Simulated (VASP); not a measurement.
Input of a VASP 6.6.1 run:

POSCAR

```
InAs
1.0
    2.8634200000     -2.9864700000      0.0000000000
    2.8634200000      2.9864700000      0.0000000000
    0.0000000000      0.0000000000     16.9504400000
In As
6 6
Direct
    0.5865100000      0.4134900000      0.5902800000
    0.0468300000      0.9531700000      0.2500000000
    0.5865100000      0.4134900000      0.9097200000
    0.9531700000      0.0468300000      0.7500000000
    0.4134900000      0.5865100000      0.0902800000
    0.4134900000      0.5865100000      0.4097200000
    0.0761000000      0.9239000000      0.5695500000
    0.4427400000      0.5572600000      0.7500000000
    0.9239000000      0.0761000000      0.4304500000
    0.5572600000      0.4427400000      0.2500000000
    0.9239000000      0.0761000000      0.0695500000
    0.0761000000      0.9239000000      0.9304500000
```

Contents of INCAR.step1:

```
ALGO = Normal
EDIFF = 1E-5
ENCUT = 440
GGA = PE
GGA_COMPAT = False
ISMEAR = 0
LASPH = True
LCHARG = False
LREAL = False
LWAVE = True
NBANDS = 66
NELM = 120
PREC = Accurate
SIGMA = 0.01
```

File INCAR.step2:

```
ALGO = Normal
EDIFF = 1E-7
ENCUT = 440
GGA_COMPAT = False
ISIF = 2
ISMEAR = 0
ISTART = 1
LASPH = True
LCHARG = False
LEFG = True
LMIXTAU = True
LREAL = False
LWAVE = False
METAGGA = R2SCAN
NBANDS = 66
NELM = 120
PREC = Accurate
SIGMA = 0.01
```

The input KPOINTS:

```
k-points
0
Gamma
  4 4 1
```

Potentials or basis: VASP PAW PBE potentials, release 64 (In_d, As).

Launch:

```sh
$ cat potpaw_PBE.64/In_d/POTCAR potpaw_PBE.64/As/POTCAR > POTCAR
$ cp INCAR.step1 INCAR
$ mpirun -np 1 vasp_std > vasp.out
$ cp INCAR.step2 INCAR
$ mpirun -np 1 vasp_std > vasp.out
```

Q: Estimate the band gap on the k mesh.

A: Zero (bands 54 and 55 overlap by 2.73 eV).

Q: Estimate the largest force.

A: 0.294 eV/Å.

Q: What does it give for the pressure?

A: -1.9 GPa.

Stress tensor (GPa, compression positive):
```
-3.95  0.00  0.00
 0.00 -0.51  0.00
 0.00  0.00 -1.34
```

Caveat: the k points lie up to 0.38 Å⁻¹ apart, too coarse for converged energies and pressures of a metal; without QUAD_EFG the Cq values of the log hold for a quadrupole moment of 1 mb, not for the nuclei; the PAW data sets were made with another functional, which shifts forces and pressure a little; spin-orbit coupling is left out, which moves the levels of the heavy elements.

Cost: the VASP run behind this (12 atoms in its input) took 14 min of wall time on one MPI rank of virtual AMD Turin. The host was shared with other jobs, which can slow a run.
